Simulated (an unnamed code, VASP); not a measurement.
One calculation of PbS, two programs

```
Pb S
1.0
     2.02294   -5.82707    0.00000
     2.02294    5.82707    0.00000
     0.00000    0.00000    4.16202
Pb S
2 2
Direct
  0.86944 0.13056 0.75000
  0.13056 0.86944 0.25000
  0.64520 0.35480 0.75000
  0.35480 0.64520 0.25000
```

Alike in both runs: task single point; functional r2SCAN; k mesh 6 × 6 × 6; no spin polarisation.

|  | VASP | unnamed code |
| --- | --- | --- |
| version | VASP 6.6.1 | unnamed code |
| potentials or method | VASP PAW PBE potentials, release 64 (Pb_d, S), cutoff 520 eV | plane waves, PAW |
| occupations | gaussian, width 0.01 eV | fixed |
| valence electrons in the cell | 40 | 40 |

```csv
,VASP,unnamed code,unnamed code less VASP
pressure (GPa),5.6,5.5,-0.02
"traceless stress, the component that is largest in VASP (GPa)",-0.22,-0.20,+0.020
```

VASP's potentials were made for PBE, not for r2SCAN.

Neither program's run includes spin-orbit coupling.
